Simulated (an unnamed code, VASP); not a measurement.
Two plane-wave programs on Al3Cu

The input INCAR:

```
SYSTEM = Al3Cu
PREC     = Accurate       ! precision mode
ENCUT    = 520            ! plane-wave cutoff, eV
EDIFF    = 1E-6           ! SCF threshold, eV
ISMEAR   = -1             ! smearing method
SIGMA    = 0.1            ! smearing width, eV
LREAL    = .FALSE.        ! projectors in reciprocal space
LASPH    = .TRUE.         ! aspherical terms in the spheres
NELM     = 60             ! most SCF steps
ALGO     = Normal         ! electronic algorithm
ISIF     = 2              ! what is computed and relaxed
LWAVE    = .FALSE.        ! write WAVECAR
LCHARG   = .FALSE.        ! write CHGCAR
NBANDS   = 18             ! bands
```

Contents of KPOINTS:

```
regular mesh
0
G
  6 6 2
  0 0 0
```

File POSCAR:

```
Al3Cu
1.0
    2.8297700000     -0.0172600000     -0.0083500000
   -0.0172600000      2.8114300000     -0.0392100000
   -0.0225700000     -0.1060300000      7.4778700000
Al Cu
3 1
Direct
    0.9728900000      0.0030600000      0.4956600000
    0.4481455652      0.4811950411      0.2103535028
    0.4852600000      0.4662400000      0.7828800000
    0.9996200000      0.9721600000      0.9988500000
```

Input for the unnamed code:

```yaml
crystal:
  lattice:
    - [2.82977, -0.01726, -0.00835]
    - [-0.01726, 2.81143, -0.03921]
    - [-0.02257, -0.10603, 7.47787]
  atoms:
    - { symbol: Al, position: [0.97289, 0.00306, 0.49566] }
    - { symbol: Al, position: [0.4481455651758879, 0.4811950411200313, 0.21035350279311288] }
    - { symbol: Al, position: [0.48526, 0.46624, 0.78288] }
    - { symbol: Cu, position: [0.99962, 0.97216, 0.99885] }
basis:
  ecutwfc: 540.0
  xc_grid: 2
kpoints:
  mp_grid:
    grid: [6, 6, 2]
hamiltonian:
  xc: lda
scf:
  convergence:
    dr2_threshold: 1.0e-09
  occupations:
    method: fermi_dirac
    width: 0.1
output:
  forces: true
  stress: true
```

Alike in both runs: task single point; functional LDA; k mesh 6 × 6 × 2; occupations fermi-dirac, width 0.1 eV; no spin polarisation.

|  | VASP | unnamed code |
| --- | --- | --- |
| version | VASP 6.6.1 | unnamed code |
| potentials or method | VASP PAW LDA potentials, release 64 (Al, Cu), cutoff 520 eV | plane waves, PAW |
| valence electrons in the cell | 20 | 28 |

|  | VASP | unnamed code | unnamed code less VASP |
| --- | --- | --- | --- |
| pressure (GPa) | -3.0 | -3.3 | -0.32 |
| traceless stress, the component that is largest in VASP (GPa) | 1.20 | 1.19 | -0.013 |
| rms of the force components (eV/Å) | 0.227 | 0.219 | -0.0075 |

LDA's correlation is that of Perdew and Zunger in VASP and of Perdew and Wang (1992) in the unnamed code. Atom by atom the forces differ by 0.010 eV/Å (rms over components). VASP's potentials hold 20 valence electrons a cell and the unnamed code's 28, so a difference there can come from the potentials and not from the codes. The unnamed code's warnings: stress scf threshold loose.

The k mesh is coarse, so the values compare programs but aren't converged.
